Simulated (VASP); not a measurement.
Wanted: the native input for a VASP 6.6.1 run.

| Property | Result |
| --- | --- |
| Task | relaxation of the atoms |
| Functional | PBEsol |
| Potentials or basis | VASP PAW PBE potentials, release 64 (Ti_sv) |
| Cutoff | 520 eV |
| k mesh | 9 × 9 × 1 |
| Occupations | gaussian, width 0.1 eV |
| Spin | no spin polarisation |
| Dipole correction | yes |
| Further INCAR settings | ALGO = Normal; EDIFF = 1e-07; IBRION = 2; EDIFFG = -0.02; NSW = 80 |

The structure of Ti lies in POSCAR:

```
Ti
1.0
    4.5152900626      0.0000000000      0.0000000000
   -2.2576450313      3.9103558997      0.0000000000
    0.0000000000      0.0000000000     23.3963809492
Ti
10
Direct
    0.0000000000      0.0000000000      0.3205623988
    0.3333333333      0.6666666667      0.3803749325
    0.6666666667      0.3333333333      0.3803749325
    0.0000000000      0.0000000000      0.4401874663
    0.3333333333      0.6666666667      0.5000000000
    0.6666666667      0.3333333333      0.5000000000
    0.0000000000      0.0000000000      0.5598125337
    0.3333333333      0.6666666667      0.6196250675
    0.6666666667      0.3333333333      0.6196250675
    0.0000000000      0.0000000000      0.6794376012
```

The input as run:

INCAR

```
SYSTEM = Ti
ALGO     = Normal         ! electronic algorithm
DIPOL    = 0.5 0.5 0.500
EDIFF    = 1E-7           ! SCF threshold, eV
EDIFFG   = -0.02          ! ionic threshold
ENCUT    = 520            ! plane-wave cutoff, eV
GGA      = PS             ! functional
IBRION   = 2              ! ionic algorithm
IDIPOL   = 3            
ISIF     = 2              ! what is computed and relaxed
ISMEAR   = 0              ! smearing method
KPAR     = 4            
LASPH    = .TRUE.         ! aspherical terms in the spheres
LCHARG   = .FALSE.        ! write CHGCAR
LDIPOL   = .TRUE.       
LREAL    = .FALSE.        ! projectors in reciprocal space
LWAVE    = .FALSE.        ! write WAVECAR
NELM     = 60             ! most SCF steps
NSW      = 80             ! ionic steps
PREC     = Accurate       ! precision mode
SIGMA    = 0.1            ! smearing width, eV
```

KPOINTS

```
k-points
0
G
  9 9 1
  0 0 0
```

Potentials or basis: VASP PAW PBE potentials, release 64 (Ti_sv).

Launch:

```console
$ cat potpaw_PBE.64/Ti_sv/POTCAR > POTCAR
$ mpirun -np 4 vasp_std > vasp.out
```

Results of the run:

```json
{
  "Energy gained by relaxing": "19.8 meV/atom",
  "Ionic steps": "8",
  "Largest force after relaxing": "0.005 eV/Å",
  "Band gap on the k mesh": "zero (bands 60 and 61 overlap by 0.56 eV)"
}
```

Caveat: the PAW data sets were made with another functional, which shifts forces and pressure a little.

Run time: 31 min on 4 MPI ranks on Intel(R) Xeon(R) Platinum 8259CL CPU @ 2.50GHz (Skylake/Cascade Lake) (shared host), peak memory 0.72 GiB a rank.
